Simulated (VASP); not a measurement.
# Si15GeC15 (a cell with a defect) in VASP: a series of runs

Si15GeC15 (a cell with a defect) is run at these levels: PBE; tasks: single point.

Everything below comes from runs of VASP 6.6.1. Logs are shortened: lines on timing, memory, paths and dates and some standing lists are left out, and cuts for length are marked.

### Step 1. The cell of the first run

The cell holds a defect, 31 atoms: a = 6.188 Å, b = 6.188 Å, c = 10.129 Å, α = 90.00°, β = 90.00°, γ = 120.00°.

### Step 2. Single point, PBE

The input, INCAR:

```
SYSTEM = Si15GeC15
ALGO = Normal
EDIFF = 1E-6
ENCUT = 520
GGA = PE
GGA_COMPAT = .FALSE.
ISIF = 2
ISMEAR = -1
LASPH = .TRUE.
LCHARG = .TRUE.
LELF = .TRUE.
LREAL = Auto
LVHAR = .TRUE.
LWAVE = .FALSE.
NBANDS = 88
NELM = 120
PREC = Accurate
SIGMA = 0.01
```

The input, KPOINTS:

```
Automatic mesh
0
Gamma
  1 1 1
  0.25 0.25 0.25
```

The input, POSCAR:

```
Si15GeC15
1.0
    6.1879230300      0.0000000600      0.0000000000
   -3.0939615600      5.3588985100      0.0000000000
    0.0000000000      0.0000000000     10.1287833600
Si Ge C
15 1 15
Direct
    0.3331160590      0.1683413071      0.9322434555
    0.0097948325     -0.0103418642      0.6765944888
   -0.0075475092      0.0064921925      0.1878042932
    0.3366096999      0.6659969345      0.9363016922
    0.1420844933      0.8416044796      0.4492202902
    0.0123873206      0.4946072396      0.6872373268
   -0.0041505220      0.5034383456      0.1915672328
    0.8349245559      0.1628924206      0.9358446778
    0.6830311797      0.3517998998      0.4385164380
    0.5061475732      0.0001561831      0.6861958394
    0.4867612039      0.0078607517      0.1862835775
    0.8417042907      0.6670245654      0.9402234860
    0.6087390326      0.8250908195      0.4233641739
    0.5295764121      0.5163467759      0.6880523309
    0.4916955749      0.5003974167      0.1843291473
    0.2130278975      0.3291379719      0.4531440586
    0.3451798450      0.1728315954      0.7433522598
    0.1618835802      0.3381157503      0.2488039195
    0.0013223660      0.0009268696      0.0008451163
    0.3470117710      0.6662423206      0.7485799361
    0.1519559612      0.8402097898      0.2559169160
    0.0129572059      0.5008999507      0.5027918773
    0.0028680046      0.4976703692      0.0025045456
    0.8410909534      0.1559208386      0.7447825402
    0.6606408498      0.3408360798      0.2512769707
    0.4900942407      0.0144288925      0.5014497615
    0.4968672786      0.0017441962     -0.0020798154
    0.8564629891      0.6660829538      0.7562185633
    0.6521282573      0.8387458640      0.2437295687
    0.6219716030      0.5932692990      0.5114708071
    0.5033298028      0.5006222762     -0.0017335744
```

Potentials or basis: VASP PAW PBE potentials, release 64 (Si, Ge_d, C).

Started as:

```
cat potpaw_PBE.64/Si/POTCAR potpaw_PBE.64/Ge_d/POTCAR potpaw_PBE.64/C/POTCAR > POTCAR
mpirun -np 1 vasp_std > vasp.out
```

OUTCAR:

```text
SYSTEM = Si15GeC15
   EDIFF = 1E-6
   ENCUT = 520
   GGA = PE
   ISIF = 2
   ISMEAR = -1
   LASPH = .TRUE.
   LREAL = Auto
   NELM = 120
   PREC = Accurate

 ion  position               nearest neighbor table
   1  0.333  0.168  0.932-  27 1.89  31 1.90  19 1.91  17 1.91   8 3.07   4 3.07  12 3.07  11 3.07
                            10 3.09  14 3.10  15 3.11   2 3.12  12 3.12   4 3.12   8 3.12
   2  0.010  0.990  0.677-  28 1.91  17 1.92  24 1.92   5 2.75  16 2.91  14 2.95  10 3.04   6 3.07
                             1 3.12   6 3.12
   3  0.992  0.006  0.188-  21 1.88  18 1.88  19 1.90  29 1.91  11 3.05   8 3.06   7 3.06  15 3.07
                            12 3.10  15 3.12   7 3.12  11 3.13   5 3.14
   4  0.337  0.666  0.936-  31 1.89  20 1.90  27 1.90  23 1.91  15 3.04   6 3.06  12 3.07   1 3.07
                             8 3.08  10 3.10   8 3.11  14 3.12   1 3.12  12 3.12  11 3.13
   5  0.142  0.842  0.449-  22 1.92  26 1.94  21 1.96   2 2.75  16 2.82   9 2.94  13 2.95   6 3.06
                            10 3.10   3 3.14
   6  0.012  0.495  0.687-  22 1.87  28 1.89  20 1.90  24 1.91   5 3.06  14 3.06   4 3.06   2 3.07
                             9 3.08   8 3.08  10 3.09  10 3.10   2 3.12  14 3.14
   7  0.996  0.503  0.192-  18 1.87  25 1.90  23 1.92  21 1.92   9 3.01  12 3.06   3 3.06  15 3.08
                            11 3.08  11 3.11  15 3.11   3 3.12
   8  0.835  0.163  0.936-  19 1.88  23 1.92  27 1.92  24 1.94   3 3.06   1 3.07   4 3.08  10 3.08
                             6 3.08  12 3.09  12 3.10   4 3.11   1 3.12
   9  0.683  0.352  0.439-  30 1.87  22 1.89  25 1.90  26 1.92  16 2.84   5 2.94   7 3.01  14 3.05
                            13 3.06   6 3.08  10 3.14
  10  0.506  0.000  0.686-  26 1.88  17 1.88  24 1.89  20 1.90   2 3.04  13 3.06  14 3.07   8 3.08
                             1 3.09   6 3.09   5 3.10   6 3.10   4 3.10  14 3.12   9 3.14
  11  0.487  0.008  0.186-  29 1.88  25 1.90  27 1.91  21 1.93  13 2.91  15 3.03   3 3.05   1 3.07
                             7 3.08   7 3.11   4 3.13   3 3.13
  12  0.842  0.667  0.940-  28 1.87  23 1.88  19 1.89  31 1.91  14 3.05   7 3.06   4 3.07   1 3.07
                             8 3.09   8 3.10   3 3.10  15 3.10   1 3.12   4 3.12
  13  0.609  0.825  0.423-  30 1.73  29 1.83  26 1.84  16 2.83  11 2.91   5 2.95  15 2.99  10 3.06
                             9 3.06
  14  0.530  0.516  0.688-  30 1.87  28 1.88  20 1.89  17 1.93  16 2.93   2 2.95   9 3.05  12 3.05
                             6 3.06  10 3.07   1 3.10   4 3.12  10 3.12   6 3.14
  15  0.492  0.500  0.184-  18 1.88  31 1.89  25 1.89  29 1.91  13 2.99  11 3.03   4 3.04   3 3.07
                             7 3.08  12 3.10   7 3.11   1 3.11   3 3.12
  16  0.213  0.329  0.453-  22 2.06  18 2.10  30 2.30   5 2.82  13 2.83   9 2.84   2 2.91  14 2.93

  17  0.345  0.173  0.743-  10 1.88   1 1.91   2 1.92  14 1.93
  18  0.162  0.338  0.249-   7 1.87   3 1.88  15 1.88  16 2.10
  19  0.001  0.001  0.001-   8 1.88  12 1.89   3 1.90   1 1.91
  20  0.347  0.666  0.749-  14 1.89   6 1.90  10 1.90   4 1.90
  21  0.152  0.840  0.256-   3 1.88   7 1.92  11 1.93   5 1.96
  22  0.013  0.501  0.503-   6 1.87   9 1.89   5 1.92  16 2.06
  23  0.003  0.498  0.003-  12 1.88   4 1.91   7 1.92   8 1.92
  24  0.841  0.156  0.745-  10 1.89   6 1.91   2 1.92   8 1.94
  25  0.661  0.341  0.251-  15 1.89   7 1.90   9 1.90  11 1.90
  26  0.490  0.014  0.501-  13 1.84  10 1.88   9 1.92   5 1.94
  27  0.497  0.002  0.998-   1 1.89   4 1.90  11 1.91   8 1.92
  28  0.856  0.666  0.756-  12 1.87  14 1.88   6 1.89   2 1.91
  29  0.652  0.839  0.244-  13 1.83  11 1.88   3 1.91  15 1.91
  30  0.622  0.593  0.511-  13 1.73  14 1.87   9 1.87  16 2.30
  31  0.503  0.501  0.998-  15 1.89   4 1.89   1 1.90  12 1.91

  LATTYP: Found a hexagonal cell.
 ALAT       =     6.1879230300
 C/A-ratio  =     1.6368631786

  Lattice vectors:

 A1 = (   6.1879230300,   0.0000000600,   0.0000000000)
 A2 = (  -3.0939615600,   5.3588985100,   0.0000000000)
 A3 = (   0.0000000000,   0.0000000000,  10.1287833600)

Analysis of symmetry for initial positions (statically):
=====================================================================
 Subroutine PRICEL returns:
 Original cell was already a primitive cell.

 Routine SETGRP: Setting up the symmetry group for a
 hexagonal supercell.

 Subroutine GETGRP returns: Found  1 space group operations
 (whereof  1 operations were pure point group operations)
 out of a pool of 24 trial point group operations.

The static configuration has the point symmetry C_1 .

Analysis of symmetry for dynamics (positions and initial velocities):
=====================================================================
 Subroutine PRICEL returns:
 Original cell was already a primitive cell.

 Routine SETGRP: Setting up the symmetry group for a
 hexagonal supercell.

 Subroutine GETGRP returns: Found  1 space group operations
 (whereof  1 operations were pure point group operations)
 out of a pool of 24 trial point group operations.

The dynamic configuration has the point symmetry C_1 .

 Subroutine INISYM returns: Found  1 space group operations
[... 97 lines left out ...]
     0.000000000  0.000000000  0.098728541     0.000000000  0.000000000  1.000000000

  Length of vectors
     0.186605511  0.186605511  0.098728541

  Shift w.r.t. Gamma in fractional coordinates (k-lattice)
     0.250000000  0.250000000  0.250000000

 Subroutine IBZKPT returns following result:
 ===========================================

 Found      6 irreducible k-points:

 Following reciprocal coordinates:
            Coordinates               Weight
  0.250000  0.250000  0.250000      2.000000
 -0.250000  0.500000  0.250000      2.000000
  0.500000  0.250000  0.250000      2.000000
 -0.250000 -0.250000  0.250000      2.000000
  0.250000  0.500000  0.250000      2.000000
  0.500000 -0.250000  0.250000      2.000000
   k-points           NKPTS =      6   k-points in BZ     NKDIM =      6   number of bands    NBANDS=     88
   number of dos      NEDOS =    301   number of ions     NIONS =     31
   total plane-waves  NPLWV = 184320
   dimension x,y,z NGX =    48 NGY =   48 NGZ =   80
   dimension x,y,z NGXF=    96 NGYF=   96 NGZF=  160
   ions per type =              15   1  15
   NGX,Y,Z   is equivalent  to a cutoff of  12.90, 12.90, 13.13 a.u.
   NGXF,Y,Z  is equivalent  to a cutoff of  25.79, 25.79, 26.26 a.u.
 SYSTEM =  Si15GeC15
   PREC   = accura    normal or accurate (medium, high low for compatibility)
   ISTART =      0    job   : 0-new  1-cont  2-samecut
   ICHARG =      2    charge: 1-file 2-atom 10-const
   ISPIN  =      1    spin polarized calculation?
   LNONCOLLINEAR =      F non collinear calculations
   LSORBIT =      F    spin-orbit coupling
   LASPH  =      T    aspherical Exc in radial PAW
   ENCUT  =  520.0 eV  38.22 Ry    6.18 a.u.  11.51 11.51 18.83*2*pi/ulx,y,z
   NELM   =    120;   NELMIN=  2; NELMDL= -5     # of ELM steps
   EDIFF  = 0.1E-05   stopping-criterion for ELM
   LREAL  =      T    real-space projection
   EDIFFG = 0.1E-04   stopping-criterion for IOM
   NSW    =      0    number of steps for IOM
   IBRION =     -1    ionic relax: 0-MD 1-quasi-New 2-CG
   NFREE  =      0    steps in history (QN), initial steepest desc. (CG)
   ISIF   =      2    stress and relaxation
   ISYM   =      2    0-nonsym 1-usesym 2-fastsym
   POTIM  = 0.5000    time-step for ionic-motion
   TEBEG  =    0.0;   TEEND  =   0.0 temperature during run
   PSTRESS=    0.0 pullay stress
   NELECT =     134.0000    total number of electrons
   NUPDOWN=      -1.0000    fix difference up-down
   EMIN   =  10.00;   EMAX   =-10.00  energy-range for DOS
   EFERMI =   0.00;   METHOD = LEGACY
   ISMEAR =    -1;   SIGMA  =   0.01  broadening in eV -4-tet -1-fermi 0-gaus
   EFERMI_NEDOS =   21; number of points for ismear=-14 and -15
   IALGO  =     38    algorithm
   IMIX   =      4    mixing-type and parameters
     AMIX     =   0.40;   BMIX     =  1.00
     AMIX_MAG =   1.60;   BMIX_MAG =  1.00
  volume/ion in A,a.u.               =      10.83        73.12
  Fermi-wavevector in a.u.,A,eV,Ry     =   1.205176  2.277453 19.761775  1.452450
  Thomas-Fermi vector in A             =   2.340880
   LORBIT       =      0    0 simple, 1 ext, 2 COOP (PROOUT), +10 PAW based schemes
   GGA     = PE    functional components
   LHFCALC =     F    Hartree Fock is set to
   AEXX    =    0.0000 exact exchange contribution
   IVDW    =     0    specifies the selected vdW correction
   LEPSILON=     F    determine dielectric tensor
   LRPA    =     F    only Hartree local field effects (RPA)
 non-spin polarized calculation
  energy-cutoff  :      520.00
  volume of cell :      335.88
 maximum number of plane-waves:      9024
 NGX is ok and might be reduce to    48
   NGX = 23   NGY = 23   NGZ = 37

 number of electron     134.0000010 magnetization

 Free energy of the ion-electron system (eV)
  ---------------------------------------------------
  ext. energy  EPLUGINS =         0.00000000
  ---------------------------------------------------
  free energy    TOTEN  =      -229.79915052 eV

  energy without entropy =     -229.79915052  energy(sigma->0) =     -229.79915052

 E-fermi :   9.0540     XC(G=0): -11.2925

 val. band max:        8.8087892158   @ k =   0.5000  -0.2500   0.2500
 cond. band min:       9.7313844584   @ k =   0.5000   0.2500   0.2500
 fundamental gap:      0.9225952426
 Fermi energy:         9.0540298089

 k-point     1 :       0.2500    0.2500    0.2500
  band No.  band energies     occupation
      1     -15.4369      2.00000
      2     -15.4113      2.00000
      3     -15.3826      2.00000
      4     -15.3580      2.00000
      5     -15.3144      2.00000
      6      -6.6969      2.00000
[... 481 lines left out ...]
     78      13.0407      0.00000
     79      13.2508      0.00000
 [bands above 79 left out]

------------------------ aborting loop because EDIFF is reached ----------------------------------------

  FORCE on cell =-STRESS in cart. coord.  units (eV):
  Direction    XX          YY          ZZ          XY          YZ          ZX
  --------------------------------------------------------------------------------------
  -------------------------------------------------------------------------------------
  Total       -0.6745287     -1.4777808      1.3113699     -2.3403777     -3.0765899      7.9407148
  in kB       -3.2176093     -7.0492493      6.2554429    -11.1639739    -14.6758234     37.8784727
  external PRESSURE =      -1.3371386 kB  Pullay stress =       0.0000000 kB

 VOLUME and BASIS-vectors are now :
 -----------------------------------------------------------------------------
  energy-cutoff  :      520.00
  volume of cell :      335.88
      direct lattice vectors                 reciprocal lattice vectors
     6.187923030  0.000000060  0.000000000     0.161605112  0.093302757  0.000000000
    -3.093961560  5.358898510  0.000000000    -0.000000002  0.186605511  0.000000000
     0.000000000  0.000000000 10.128783360     0.000000000  0.000000000  0.098728541

 POSITION                                       TOTAL-FORCE (eV/Angst)
 -----------------------------------------------------------------------------------
      1.54046      0.90212      9.44249        -0.047207      0.108902      0.078182
     -3.00135      5.30348      6.85308         0.958532     -0.247462     -0.082642
      6.12113      0.03479      1.90223         0.040032      0.064577     -0.033596
      0.02235      3.56901      9.48360        -0.073516      0.063478      0.023587
     -1.72468      4.51007      4.55006         0.777631     -0.169873      0.876113
     -1.45364      2.65055      6.96088        -0.027322      0.062663     -0.103032
[... 23 lines left out ...]
      2.01316      3.17927      5.18058        -1.427187     -2.509436     -0.118528
      1.56566      2.68278     10.11122         0.077247     -0.027337      0.038503
 -----------------------------------------------------------------------------------
    total drift:                               -0.004120     -0.007185     -0.009532

  FREE ENERGIE OF THE ION-ELECTRON SYSTEM (eV)
  ---------------------------------------------------
  free  energy   TOTEN  =      -229.7991505172 eV

  energy  without entropy=     -229.7991505172  energy(sigma->0) =     -229.79915052
```

Wall time 7.4 min (1 thread of Intel Xeon 8481C, shared host); peak memory 0.47 GiB.

Results:

* Free energy: -229.7992 eV
* Pressure: -0.1 GPa
* Largest force: 2.889 eV/Å
* Band gap on the k mesh: 0.92 eV

Forces in eV/Å, atoms in the order of the input:
```
Si  -0.047  0.109  0.078
Si   0.959 -0.247 -0.083
Si   0.040  0.065 -0.034
Si  -0.074  0.063  0.024
Si   0.778 -0.170  0.876
Si  -0.027  0.063 -0.103
Si  -0.002  0.179 -0.045
Si  -0.050  0.070 -0.028
Si   0.656 -0.475 -0.069
Si   0.003 -0.026 -0.127
Si  -0.036  0.064 -0.050
Si  -0.142  0.056 -0.161
Si  -0.560  0.914 -0.303
Si   0.044 -0.131  0.580
Si  -0.115  0.083 -0.049
Ge  -1.164  0.671 -0.488
C   -0.137  0.181  0.072
C    0.489  0.107  0.208
C    0.084 -0.025  0.039
C   -0.202  0.109  0.073
C    0.049 -0.032 -0.011
C    0.306  0.246 -0.124
C    0.028  0.013 -0.029
C   -0.022  0.341 -0.113
C    0.142 -0.108 -0.012
C    0.333  0.291 -0.076
C    0.133  0.002  0.077
C   -0.373  0.104 -0.048
C    0.257  0.023  0.006
C   -1.427 -2.509 -0.119
C    0.077 -0.027  0.039
```

Stress tensor (GPa, compression positive):
```
-0.32 -1.12  3.79
-1.12 -0.70 -1.47
 3.79 -1.47  0.63
```

Levels at points of the mesh, in eV from the valence-band top:
```csv
k point,band 63,band 64,band 65,band 66,band 67,band 68,band 69,band 70,band 71,band 72
"(0.25, 0.25, 0.25)",-2.32,-2.06,-1.93,-1.68,-0.37,1.07,1.46,2.62,2.71,2.92
```

Caveat: the k points lie up to 0.59 Å⁻¹ apart.

(Continued in part 2 of 2.)
